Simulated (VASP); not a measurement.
# Ni (Fm-3m) in VASP: single point with PBEsol

Aim: the single point of Ni with PBEsol.

Program: VASP 6.6.1. These are calculated values, not measurements. Logs are shortened: lines on timing, memory, paths and dates and some standing lists are left out, and cuts for length are marked.

## (1) The cell of the first run

Symmetry: Fm-3m, No. 225, cubic system. The conventional cell has a = 3.466 Å, b = 3.466 Å, c = 3.466 Å, α = 90.00°, β = 90.00°, γ = 90.00°. Ni (site symmetry m-3m) has 12 Ni at 2.45 Å within 3.2 Å.

## (2) Single point, PBEsol

File INCAR:

```
SYSTEM = Ni
PREC = Accurate
ENCUT = 520
EDIFF = 1E-6
ISMEAR = -1
SIGMA = 0.13605693000000002
LREAL = .FALSE.
LASPH = .TRUE.
NELM = 80
ALGO = Normal
ISIF = 2
LWAVE = .FALSE.
LCHARG = .FALSE.
GGA = PS
NBANDS = 11
```

File KPOINTS:

```
Automatic mesh
0
G
  16 16 16
  0 0 0
```

File POSCAR:

```
Ni
1.0
    0.0000000000      1.7328668205      1.7328668205
    1.7328668205      0.0000000000      1.7328668205
    1.7328668205      1.7328668205      0.0000000000
Ni
1
Direct
    0.0000000000      0.0000000000      0.0000000000
```

Potentials or basis: VASP PAW PBE potentials, release 64 (Ni).

Started as:

```console
cat potpaw_PBE.64/Ni/POTCAR > POTCAR
mpirun -np 1 vasp_std > vasp.out
```

OUTCAR:

```text
SYSTEM = Ni
   PREC = Accurate
   ENCUT = 520
   EDIFF = 1E-6
   ISMEAR = -1
   LREAL = .FALSE.
   LASPH = .TRUE.
   NELM = 80
   ISIF = 2
   GGA = PS

 ion  position               nearest neighbor table
   1  0.000  0.000  0.000-

  LATTYP: Found a face centered cubic cell.
 ALAT       =     3.4657336410

  Lattice vectors:

 A1 = (   0.0000000000,   1.7328668205,   1.7328668205)
 A2 = (   1.7328668205,   0.0000000000,   1.7328668205)
 A3 = (   1.7328668205,   1.7328668205,   0.0000000000)

Analysis of symmetry for initial positions (statically):
=====================================================================
 Subroutine PRICEL returns:
 Original cell was already a primitive cell.

 Routine SETGRP: Setting up the symmetry group for a
 face centered cubic supercell.

 Subroutine GETGRP returns: Found 48 space group operations
 (whereof 48 operations were pure point group operations)
 out of a pool of 48 trial point group operations.

The static configuration has the point symmetry O_h .

Analysis of symmetry for dynamics (positions and initial velocities):
=====================================================================
 Subroutine PRICEL returns:
 Original cell was already a primitive cell.

 Routine SETGRP: Setting up the symmetry group for a
 face centered cubic supercell.

 Subroutine GETGRP returns: Found 48 space group operations
 (whereof 48 operations were pure point group operations)
 out of a pool of 48 trial point group operations.

The dynamic configuration has the point symmetry O_h .

 Subroutine INISYM returns: Found 48 space group operations
 (whereof 48 operations are pure point group operations),
 and found     1 'primitive' translations

----------------------------------------------------------------------------------------

                                     Primitive cell

  volume of cell :      10.4070

  direct lattice vectors                    reciprocal lattice vectors
     0.000000000  1.732866820  1.732866820    -0.288539196  0.288539196  0.288539196
     1.732866820  0.000000000  1.732866820     0.288539196 -0.288539196  0.288539196
     1.732866820  1.732866820  0.000000000     0.288539196  0.288539196 -0.288539196

  length of vectors
     2.450643759  2.450643759  2.450643759     0.499764548  0.499764548  0.499764548

  position of ions in fractional coordinates (direct lattice)
     0.000000000  0.000000000  0.000000000

  ion indices of the primitive-cell ions
   primitive index   ion index
                 1           1

----------------------------------------------------------------------------------------

 KPOINTS: Automatic mesh

Automatic generation of k-mesh.
 Grid dimensions read from file:
 generate k-points for:   16   16   16

 Generating k-lattice:

  Cartesian coordinates                     Fractional coordinates (reciprocal lattice)
    -0.018033700  0.018033700  0.018033700     0.062500000  0.000000000  0.000000000
     0.018033700 -0.018033700  0.018033700     0.000000000  0.062500000  0.000000000
     0.018033700  0.018033700 -0.018033700     0.000000000  0.000000000  0.062500000

  Length of vectors
     0.031235284  0.031235284  0.031235284

  Shift w.r.t. Gamma in fractional coordinates (k-lattice)
     0.000000000  0.000000000  0.000000000

 Subroutine IBZKPT returns following result:
 ===========================================

 Found    145 irreducible k-points:

 Following reciprocal coordinates:
            Coordinates               Weight
  0.000000  0.000000  0.000000      1.000000
  0.062500  0.000000  0.000000      8.000000
  0.125000  0.000000  0.000000      8.000000
  0.187500  0.000000  0.000000      8.000000
  0.250000  0.000000  0.000000      8.000000
  0.312500  0.000000  0.000000      8.000000
[... 16 lines left out ...]
 -0.125000  0.062500  0.000000     24.000000
 -0.062500  0.062500  0.000000     12.000000
 [... further k-points ...]
   k-points           NKPTS =    145   k-points in BZ     NKDIM =    145   number of bands    NBANDS=     11
   number of dos      NEDOS =    301   number of ions     NIONS =      1
   total plane-waves  NPLWV =   5832
   dimension x,y,z NGX =    18 NGY =   18 NGZ =   18
   dimension x,y,z NGXF=    36 NGYF=   36 NGZF=   36
   ions per type =               1
   NGX,Y,Z   is equivalent  to a cutoff of  12.21, 12.21, 12.21 a.u.
   NGXF,Y,Z  is equivalent  to a cutoff of  24.42, 24.42, 24.42 a.u.
 SYSTEM =  Ni
   PREC   = accura    normal or accurate (medium, high low for compatibility)
   ISTART =      0    job   : 0-new  1-cont  2-samecut
   ICHARG =      2    charge: 1-file 2-atom 10-const
   ISPIN  =      1    spin polarized calculation?
   LNONCOLLINEAR =      F non collinear calculations
   LSORBIT =      F    spin-orbit coupling
   LASPH  =      T    aspherical Exc in radial PAW
   ENCUT  =  520.0 eV  38.22 Ry    6.18 a.u.   4.56  4.56  4.56*2*pi/ulx,y,z
   NELM   =     80;   NELMIN=  2; NELMDL= -5     # of ELM steps
   EDIFF  = 0.1E-05   stopping-criterion for ELM
   LREAL  =      F    real-space projection
   EDIFFG = 0.1E-04   stopping-criterion for IOM
   NSW    =      0    number of steps for IOM
   IBRION =     -1    ionic relax: 0-MD 1-quasi-New 2-CG
   NFREE  =      0    steps in history (QN), initial steepest desc. (CG)
   ISIF   =      2    stress and relaxation
   ISYM   =      2    0-nonsym 1-usesym 2-fastsym
   POTIM  = 0.5000    time-step for ionic-motion
   TEBEG  =    0.0;   TEEND  =   0.0 temperature during run
   PSTRESS=    0.0 pullay stress
   NELECT =      10.0000    total number of electrons
   NUPDOWN=      -1.0000    fix difference up-down
   EMIN   =  10.00;   EMAX   =-10.00  energy-range for DOS
   EFERMI =   0.00;   METHOD = LEGACY
   ISMEAR =    -1;   SIGMA  =   0.14  broadening in eV -4-tet -1-fermi 0-gaus
   EFERMI_NEDOS =   21; number of points for ismear=-14 and -15
   IALGO  =     38    algorithm
   IMIX   =      4    mixing-type and parameters
     AMIX     =   0.40;   BMIX     =  1.00
     AMIX_MAG =   1.60;   BMIX_MAG =  1.00
  volume/ion in A,a.u.               =      10.41        70.23
  Fermi-wavevector in a.u.,A,eV,Ry     =   1.615473  3.052801 35.507836  2.609752
  Thomas-Fermi vector in A             =   2.710215
   LORBIT       =      0    0 simple, 1 ext, 2 COOP (PROOUT), +10 PAW based schemes
   GGA     = PS    functional components
   LHFCALC =     F    Hartree Fock is set to
   AEXX    =    0.0000 exact exchange contribution
   IVDW    =     0    specifies the selected vdW correction
   LEPSILON=     F    determine dielectric tensor
   LRPA    =     F    only Hartree local field effects (RPA)
 non-spin polarized calculation
  energy-cutoff  :      520.00
  volume of cell :       10.41
 maximum number of plane-waves:       293
   NGX =  9   NGY =  9   NGZ =  9

 number of electron      10.0000000 magnetization

 number of electron       9.9999994 magnetization

 Free energy of the ion-electron system (eV)
  ---------------------------------------------------
  ext. energy  EPLUGINS =         0.00000000
  ---------------------------------------------------
  free energy    TOTEN  =        -6.16716911 eV

  energy without entropy =       -6.02846845  energy(sigma->0) =       -6.09781878

 E-fermi :   9.6943     XC(G=0): -13.7010

 val. band max:        9.6846262105   @ k =  -0.4375   0.3750   0.0000
 cond. band min:       9.6945545480   @ k =   0.5000   0.2500   0.0000
 fundamental gap:      0.0099283375
 Fermi energy:         9.6943112118

 k-point     1 :       0.0000    0.0000    0.0000
  band No.  band energies     occupation
      1       0.4505      2.00000
      2       7.6642      2.00000
      3       7.6642      2.00000
      4       7.6642      2.00000
      5       8.8523      1.99590
      6       8.8523      1.99590
      7      33.8503      0.00000
      8      38.0904      0.00000
      9      38.0904      0.00000
     10      38.0904      0.00000
     11      41.2301      0.00000

 k-point     2 :       0.0625    0.0000    0.0000
  band No.  band energies     occupation
      1       0.6087      2.00000
      2       7.6188      2.00000
      3       7.7014      2.00000
      4       7.7014      2.00000
      5       8.8360      1.99637
      6       8.8360      1.99637
      7      33.4033      0.00000
      8      36.2449      0.00000
      9      37.7551      0.00000
     10      37.7551      0.00000
     11      41.7329      0.00000

 k-point     3 :       0.1250    0.0000    0.0000
  band No.  band energies     occupation
      1       1.0743      2.00000
      2       7.4985      2.00000
      3       7.7937      2.00000
      4       7.7937      2.00000
      5       8.8061      1.99708
      6       8.8061      1.99708
      7      31.1576      0.00000
      8      35.0126      0.00000
      9      37.1179      0.00000
     10      37.1179      0.00000
     11      42.2396      0.00000

 k-point     4 :       0.1875    0.0000    0.0000
  band No.  band energies     occupation
      1       1.8165      2.00000
      2       7.3503      2.00000
      3       7.8791      2.00000
      4       7.8791      2.00000
      5       8.8222      1.99671
      6       8.8222      1.99671
      7      27.9627      0.00000
      8      34.5485      0.00000
      9      36.5120      0.00000
     10      36.5120      0.00000
     11      42.2685      0.00000
[... 239 lines left out ...]
 k-point    22 :      -0.1875    0.0625    0.0000
  band No.  band energies     occupation
      1       2.2436      2.00000
      2       7.2511      2.00000
      3       7.8955      2.00000
      4       7.9506      1.99999
      5       8.6790      1.99885
      6       9.0332      1.98461
      7      26.9841      0.00000
      8      32.3163      0.00000
      9      36.3293      0.00000
     10      38.5331      0.00000
     11      40.4632      0.00000

 k-point    23 :      -0.1250    0.0625    0.0000
  band No.  band energies     occupation
      1       1.4280      2.00000
      2       7.3960      2.00000
      3       7.8622      2.00000
      4       7.8655      2.00000
      5       8.6786      1.99886
      6       8.9129      1.99361
      7      30.2036      0.00000
      8      32.9834      0.00000
      9      36.6981      0.00000
     10      38.8136      0.00000
     11      40.6652      0.00000

 k-point    24 :      -0.0625    0.0625    0.0000
  band No.  band energies     occupation
      1       0.8693      2.00000
      2       7.5371      2.00000
      3       7.7554      2.00000
      4       7.7731      2.00000
      5       8.7588      1.99794
      6       8.8688      1.99538
      7      32.6335      0.00000
      8      34.4673      0.00000
      9      36.7630      0.00000
     10      38.6818      0.00000
     11      41.3563      0.00000

 [... further k-points ...]

------------------------ aborting loop because EDIFF is reached ----------------------------------------

  FORCE on cell =-STRESS in cart. coord.  units (eV):
  Direction    XX          YY          ZZ          XY          YZ          ZX
  --------------------------------------------------------------------------------------
  -------------------------------------------------------------------------------------
  Total       -0.0451550     -0.0451550     -0.0451550      0.0000000     -0.0000000     -0.0000000
  in kB       -6.9516949     -6.9516949     -6.9516949      0.0000000     -0.0000000     -0.0000000
  external PRESSURE =      -6.9516949 kB  Pullay stress =       0.0000000 kB

 VOLUME and BASIS-vectors are now :
 -----------------------------------------------------------------------------
  energy-cutoff  :      520.00
  volume of cell :       10.41
      direct lattice vectors                 reciprocal lattice vectors
     0.000000000  1.732866820  1.732866820    -0.288539196  0.288539196  0.288539196
     1.732866820  0.000000000  1.732866820     0.288539196 -0.288539196  0.288539196
     1.732866820  1.732866820  0.000000000     0.288539196  0.288539196 -0.288539196

 POSITION                                       TOTAL-FORCE (eV/Angst)
 -----------------------------------------------------------------------------------
      0.00000      0.00000      0.00000         0.000000      0.000000      0.000000
 -----------------------------------------------------------------------------------
    total drift:                                0.000000     -0.000000     -0.000000

  FREE ENERGIE OF THE ION-ELECTRON SYSTEM (eV)
  ---------------------------------------------------
  free  energy   TOTEN  =        -6.1671691130 eV

  energy  without entropy=       -6.0284684501  energy(sigma->0) =       -6.09781878
```

Run time: 8.6 s. Hardware: 1 thread of Intel Xeon 6975P-C (Granite Rapids), shared host; peak memory 0.12 GiB.

Results:

```
Free energy            : -6.1672 eV
Pressure               : -0.7 GPa
Band gap on the k mesh : zero (band 5 reaches 9.83 eV, above the bottom of band 6 at 8.81 eV)
```

Caveat: the PAW data sets were made with another functional, which shifts forces and pressure a little; the run has no spin polarisation.
